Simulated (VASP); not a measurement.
Rb:

```
CELL_PARAMETERS angstrom
-2.80250 2.80250 2.80250
2.80250 -2.80250 2.80250
2.80250 2.80250 -2.80250
ATOMIC_POSITIONS crystal
Rb 0.00000 0.00000 0.00000
```

* Program: VASP 6.6.1
* Task: relaxation of cell and atoms
* Functional: r2SCAN
* Potentials or basis: VASP PAW PBE potentials, release 64 (Rb_sv)
* Cutoff: 550 eV
* k mesh: 6 × 6 × 6
* Occupations: methfessel-paxton, width 0.1 eV
* Spin: no spin polarisation

At the start: pressure 0.3 GPa; volume 88.04 Å³/atom.

Problem. Where does the relaxation end?

Solution. Over 4 steps the energy falls by 5.6 meV/atom and the volume is 95.69 Å³/atom (+8.7 %); space group Im-3m (No. 229, to 0.1 Å) before and after.

Step by step:
| step | energy change (eV) | largest force (eV/Å) | pressure (GPa) | volume (Å³) |
| --- | --- | --- | --- | --- |
| 1 | 0.0000 | 0.0000 | 0.25 | 88.04 |
| 2 | -0.0024 | 0.0000 | 0.18 | 89.82 |
| 3 | -0.0056 | 0.0000 | 0.02 | 95.07 |
| 4 | -0.0056 | 0.0000 | 0.00 | 95.69 |

Final structure:
```
Rb
1.0
    -2.88134    2.88134    2.88134
     2.88134   -2.88134    2.88134
     2.88134    2.88134   -2.88134
Rb
1
Direct
  0.00000 0.00000 0.00000
```

Caveat: the PAW data sets were made with another functional, which shifts forces and pressure a little.

Run time: the r2SCAN cell relaxation behind this needed 6.1 min of wall time on one MPI rank of Intel Xeon 8481C. Launch command: `mpirun -np 1 vasp_std > vasp.out`. The host was shared, so the time is rough.
